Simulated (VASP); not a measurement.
# TiH5 (F-43m) in VASP: a series of runs, part 2 of 2

VASP 6.6.1. The steps go on from the part before.

### Step 3. Relaxation of cell and atoms, PBE

INCAR reads:

```
SYSTEM = TiH5
PREC = Accurate ; ENCUT = 500
EDIFF = 1E-7 ; ISMEAR = 0
SIGMA = 0.1 ; LREAL = .FALSE.
LASPH = .TRUE. ; NELM = 120
ALGO = Normal ; ISIF = 3
LWAVE = .FALSE. ; LCHARG = .FALSE.
GGA = PE ; IBRION = 2
NSW = 100 ; EDIFFG = -0.01
GGA_COMPAT = .FALSE. ; NELMIN = 4
```

KPOINTS reads:

```
regular mesh
0
G
  14 14 14
  0 0 0
```

POSCAR reads:

```
TiH5
1.0
    0.0000000000      2.4297988358      2.4297988358
    2.4297988358      0.0000000000      2.4297988358
    2.4297988358      2.4297988358      0.0000000000
Ti H
1 5
Direct
    0.0000000000      0.0000000000      0.0000000000
    0.2500000000      0.2500000000      0.2500000000
    0.6267407700      0.6267407700      0.6267407700
    0.1197776900      0.6267407700      0.6267407700
    0.6267407700      0.1197776900      0.6267407700
    0.6267407700      0.6267407700      0.1197776900
```

Potentials or basis: VASP PAW PBE potentials, release 64 (Ti_sv, H).

Command:

```console
cat potpaw_PBE.64/Ti_sv/POTCAR potpaw_PBE.64/H/POTCAR > POTCAR
mpirun -np 1 vasp_std > vasp.out
```

OUTCAR:

```text
SYSTEM = TiH5
   PREC = Accurate
   ENCUT = 500
   EDIFF = 1E-7
   ISMEAR = 0
   LREAL = .FALSE.
   LASPH = .TRUE.
   NELM = 120
   ISIF = 3
   GGA = PE
   IBRION = 2
   NSW = 100
   EDIFFG = -0.01
   NELMIN = 4

 ion  position               nearest neighbor table
   1  0.000  0.000  0.000-
   2  0.250  0.250  0.250-
   3  0.627  0.627  0.627-
   4  0.120  0.627  0.627-
   5  0.627  0.120  0.627-
   6  0.627  0.627  0.120-

  LATTYP: Found a face centered cubic cell.
 ALAT       =     4.8595976716

  Lattice vectors:

 A1 = (   0.0000000000,   2.4297988358,   2.4297988358)
 A2 = (   2.4297988358,   0.0000000000,   2.4297988358)
 A3 = (   2.4297988358,   2.4297988358,   0.0000000000)

Analysis of symmetry for initial positions (statically):
=====================================================================
 Subroutine PRICEL returns:
 Original cell was already a primitive cell.

 Routine SETGRP: Setting up the symmetry group for a
 face centered cubic supercell.

 Subroutine GETGRP returns: Found 24 space group operations
 (whereof 24 operations were pure point group operations)
 out of a pool of 48 trial point group operations.

The static configuration has the point symmetry T_d .

Analysis of symmetry for dynamics (positions and initial velocities):
=====================================================================
 Subroutine PRICEL returns:
 Original cell was already a primitive cell.

 Routine SETGRP: Setting up the symmetry group for a
 face centered cubic supercell.

 Subroutine GETGRP returns: Found 24 space group operations
 (whereof 24 operations were pure point group operations)
 out of a pool of 48 trial point group operations.

The dynamic configuration has the point symmetry T_d .

 Subroutine INISYM returns: Found 24 space group operations
 (whereof 24 operations are pure point group operations),
 and found     1 'primitive' translations

----------------------------------------------------------------------------------------

                                     Primitive cell

  volume of cell :      28.6907

  direct lattice vectors                    reciprocal lattice vectors
     0.000000000  2.429798836  2.429798836    -0.205778352  0.205778352  0.205778352
     2.429798836  0.000000000  2.429798836     0.205778352 -0.205778352  0.205778352
     2.429798836  2.429798836  0.000000000     0.205778352  0.205778352 -0.205778352

  length of vectors
     3.436254467  3.436254467  3.436254467     0.356418561  0.356418561  0.356418561

  position of ions in fractional coordinates (direct lattice)
     0.000000000  0.000000000  0.000000000
     0.250000000  0.250000000  0.250000000
     0.626740770  0.626740770  0.626740770
     0.119777690  0.626740770  0.626740770
     0.626740770  0.119777690  0.626740770
     0.626740770  0.626740770  0.119777690

  ion indices of the primitive-cell ions
   primitive index   ion index
                 1           1
                 2           2
                 3           3
                 4           4
                 5           5
                 6           6

[... 61 lines left out ...]
 SYSTEM =  TiH5
   PREC   = accura    normal or accurate (medium, high low for compatibility)
   ISTART =      0    job   : 0-new  1-cont  2-samecut
   ICHARG =      2    charge: 1-file 2-atom 10-const
   ISPIN  =      1    spin polarized calculation?
   LNONCOLLINEAR =      F non collinear calculations
   LSORBIT =      F    spin-orbit coupling
   LASPH  =      T    aspherical Exc in radial PAW
   ENCUT  =  500.0 eV  36.75 Ry    6.06 a.u.   6.27  6.27  6.27*2*pi/ulx,y,z
   NELM   =    120;   NELMIN=  4; NELMDL= -5     # of ELM steps
   EDIFF  = 0.1E-06   stopping-criterion for ELM
   LREAL  =      F    real-space projection
   EDIFFG = -.1E-01   stopping-criterion for IOM
   NSW    =    100    number of steps for IOM
   IBRION =      2    ionic relax: 0-MD 1-quasi-New 2-CG
   NFREE  =      1    steps in history (QN), initial steepest desc. (CG)
   ISIF   =      3    stress and relaxation
   ISYM   =      2    0-nonsym 1-usesym 2-fastsym
   POTIM  = 0.5000    time-step for ionic-motion
   TEBEG  =    0.0;   TEEND  =   0.0 temperature during run
   PSTRESS=    0.0 pullay stress
   NELECT =      17.0000    total number of electrons
   NUPDOWN=      -1.0000    fix difference up-down
   EMIN   =  10.00;   EMAX   =-10.00  energy-range for DOS
   EFERMI =   0.00;   METHOD = LEGACY
   ISMEAR =     0;   SIGMA  =   0.10  broadening in eV -4-tet -1-fermi 0-gaus
   EFERMI_NEDOS =   21; number of points for ismear=-14 and -15
   IALGO  =     38    algorithm
   IMIX   =      4    mixing-type and parameters
     AMIX     =   0.40;   BMIX     =  1.00
     AMIX_MAG =   1.60;   BMIX_MAG =  1.00
  volume/ion in A,a.u.               =       4.78        32.27
  Fermi-wavevector in a.u.,A,eV,Ry     =   1.375026  2.598422 25.724477  1.890696
  Thomas-Fermi vector in A             =   2.500399
   LORBIT       =      0    0 simple, 1 ext, 2 COOP (PROOUT), +10 PAW based schemes
   GGA     = PE    functional components
   LHFCALC =     F    Hartree Fock is set to
   AEXX    =    0.0000 exact exchange contribution
   IVDW    =     0    specifies the selected vdW correction
   LEPSILON=     F    determine dielectric tensor
   LRPA    =     F    only Hartree local field effects (RPA)
 conjugate gradient relaxation of ions
 non-spin polarized calculation
 Gauss-broadening in eV      SIGMA  =   0.10
  energy-cutoff  :      500.00
  volume of cell :       28.69
 maximum number of plane-waves:       748
 NGX is ok and might be reduce to    28

--------------------------------------- Ionic step        1  -------------------------------------------

 number of electron      16.9999997 magnetization

 Free energy of the ion-electron system (eV)
  ---------------------------------------------------
  ext. energy  EPLUGINS =         0.00000000
  ---------------------------------------------------
  free energy    TOTEN  =       -22.77606138 eV

  energy without entropy =      -22.76877509  energy(sigma->0) =      -22.77241824

------------------------ aborting loop because EDIFF is reached ----------------------------------------

  FORCE on cell =-STRESS in cart. coord.  units (eV):
  Direction    XX          YY          ZZ          XY          YZ          ZX
  --------------------------------------------------------------------------------------
  -------------------------------------------------------------------------------------
  Total       -0.0791097     -0.0791097     -0.0791097      0.0000000     -0.0000000      0.0000000
  in kB       -4.4177299     -4.4177299     -4.4177299      0.0000000     -0.0000000      0.0000000
  external PRESSURE =      -4.4177299 kB  Pullay stress =       0.0000000 kB
[... 147 lines left out ...]
--------------------------------------- Ionic step        5  -------------------------------------------

 number of electron      16.9999998 magnetization

 Free energy of the ion-electron system (eV)
  ---------------------------------------------------
  ext. energy  EPLUGINS =         0.00000000
  ---------------------------------------------------
  free energy    TOTEN  =       -22.77688710 eV

  energy without entropy =      -22.76946797  energy(sigma->0) =      -22.77317753

 E-fermi :   6.8750     XC(G=0): -11.7775

 val. band max:        6.8571159326   @ k =  -0.4286   0.3571   0.1429
 cond. band min:       6.8792584780   @ k =  -0.3571   0.5000   0.1429
 fundamental gap:      0.0221425454
 Fermi energy:         6.8749502952

 k-point     1 :       0.0000    0.0000    0.0000
  band No.  band energies     occupation
      1     -50.4741      2.00000
      2     -26.6729      2.00000
      3     -26.6729      2.00000
      4     -26.6729      2.00000
      5      -6.1304      2.00000
      6       5.1551      2.00000
      7       5.1551      2.00000
      8       5.1551      2.00000
      9       6.7578      1.90246
     10       7.4991      0.00000
     11       7.4991      0.00000
     12      10.7052      0.00000
[... 331 lines left out ...]
 k-point    24 :       0.2857    0.1429    0.0000
  band No.  band energies     occupation
      1     -50.4627      2.00000
      2     -26.7653      2.00000
      3     -26.6963      2.00000
      4     -26.6944      2.00000
      5      -4.7023      2.00000
      6       2.1447      2.00000
      7       4.0053      2.00000
      8       5.1030      2.00000
      9       6.0681      2.00000
     10       7.7997      0.00000
     11       8.9710      0.00000
     12      10.5108      0.00000

 [... further k-points ...]

------------------------ aborting loop because EDIFF is reached ----------------------------------------

  FORCE on cell =-STRESS in cart. coord.  units (eV):
  Direction    XX          YY          ZZ          XY          YZ          ZX
  --------------------------------------------------------------------------------------
  -------------------------------------------------------------------------------------
  Total        0.0143929      0.0143929      0.0143929      0.0000000      0.0000000      0.0000000
  in kB        0.8073488      0.8073488      0.8073488      0.0000000      0.0000000      0.0000000
  external PRESSURE =       0.8073488 kB  Pullay stress =       0.0000000 kB
[... 21 lines left out ...]
  FREE ENERGIE OF THE ION-ELECTRON SYSTEM (eV)
  ---------------------------------------------------
  free  energy   TOTEN  =       -22.7768871013 eV

  energy  without entropy=      -22.7694679684  energy(sigma->0) =      -22.77317753

 reached required accuracy - stopping structural energy minimisation
```

It took 2 min on 1 thread of Intel Xeon Platinum 8375C at 2.90GHz (Ice Lake), shared host; peak memory 0.18 GiB.

Results:

```yaml
Free_energy: -22.7769 eV
Relaxed_volume: 4.76 Å³/atom
Relaxed_cell: a = 3.431 Å, b = 3.431 Å, c = 3.431 Å, α = 60.00°, β = 60.00°, γ = 60.00°
Space_group_after_relaxing_to_0.1_Å: F-43m (No. 216)
Energy_gained_by_relaxing: 0.1 meV/atom
Ionic_steps: 5
Pressure_after_relaxing: 0.1 GPa
Largest_force_after_relaxing: 0.003 eV/Å
Band_gap_on_the_k_mesh: zero (an odd number of electrons rules out a gap without spin polarisation)
```

Forces on the atoms (eV/Å):
```
Ti   0.000  0.000  0.000
H    0.000  0.000  0.000
H   -0.002 -0.002 -0.002
H   -0.002  0.002  0.002
H    0.002 -0.002  0.002
H    0.002  0.002 -0.002
```

The path:
```
step  energy change (eV)  largest force (eV/Å)  pressure (GPa)  volume (Å³)
   1              0.0000                0.0428           -0.44        28.69
   2             -0.0004                0.0323           -0.20        28.64
   3             -0.0007                0.0030            0.47        28.48
   4             -0.0008                0.0115            0.28        28.53
   5             -0.0008                0.0034            0.08        28.56
```

Final structure:
```
Ti H
1.0
     0.00000    2.42618    2.42618
     2.42618    0.00000    2.42618
     2.42618    2.42618    0.00000
Ti H
1 5
Direct
  0.00000 0.00000 0.00000
  0.25000 0.25000 0.25000
  0.62586 0.62586 0.62586
  0.12242 0.62586 0.62586
  0.62586 0.12242 0.62586
  0.62586 0.62586 0.12242
```

Levels at points of the mesh, in eV from the Fermi level:
```csv
k point,band 5,band 6,band 7,band 8,band 9,band 10,band 11,band 12
"(0.00, 0.00, 0.00)",-13.01,-1.72,-1.72,-1.72,-0.12,0.62,0.62,3.83
"(0.50, 0.00, 0.00)",-9.17,-8.18,-2.50,-2.50,0.02,1.43,1.43,2.80
"(0.50, 0.50, 0.00)",-8.08,-7.56,-5.51,-0.60,-0.60,1.42,1.73,1.73
```

Caveat: an odd number of electrons without spin polarisation forces a metal; a magnetic or distorted state may lie lower.

The gap in the log of VASP goes by the Fermi energy; the results here count the filled bands.